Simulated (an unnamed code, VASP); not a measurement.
# N: VASP beside the unnamed code

```xyz
8
Lattice="5.6998 0.0000 0.0000 0.0000 5.6998 0.0000 0.0000 0.0000 5.6998" Properties=species:S:1:pos:R:3 pbc="T T T"
N     0.3179    0.3179    0.3179
N     2.5320    5.3819    3.1679
N     3.1679    2.5320    5.3819
N     5.3819    3.1679    2.5320
N     5.3818    5.3818    5.3818
N     3.1680    0.3180    2.5319
N     2.5319    3.1680    0.3180
N     0.3180    2.5319    3.1680
```

Alike in both runs: functional PBE; dispersion D3(BJ); k mesh 4 × 4 × 4; occupations gaussian, width 0.02 eV; no spin polarisation.

The unnamed code relaxed the structure, and its values are those at the end. VASP's run is a single point on that final structure, the one shown.

|  | VASP | unnamed code |
| --- | --- | --- |
| version | VASP 6.6.1 | unnamed code |
| potentials or method | VASP PAW PBE potentials, release 64 (N_h) | scalar-relativistic, plane waves, PAW |
| plane-wave cutoff (eV) | 1330 | 420 |
| valence electrons in the cell | 40 | 40 |

```csv
,VASP,unnamed code,unnamed code less VASP
gap on the k mesh at the Fermi level (eV),7.44,7.43,-0.006
least direct gap on the mesh (eV),7.46,7.46,-0.006
pressure (GPa),-0.1,0.0,+0.06
rms of the force components (eV/Å),0.030,0.001,-0.0291
```

How long it took:

|  | VASP | unnamed code |
| --- | --- | --- |
| wall time | not given | 5.9 s |
| run on | 1 core | 4 threads |
| processor | Intel Xeon Platinum 8559C (Emerald Rapids) | Intel Xeon 6975P-C (Granite Rapids) |
| launch command | `mpirun -np 1 vasp_std > vasp.out` | `dft run input.yaml --threads 4 --pin off --max-ram 9216MiB --backend cpu --events-out ev --progress --plain --runs-dir out` |

Each run was timed once on a host shared with other jobs, which can slow it. The unnamed code's time covers its whole relaxation, of 8 steps. The unnamed code was a development build.
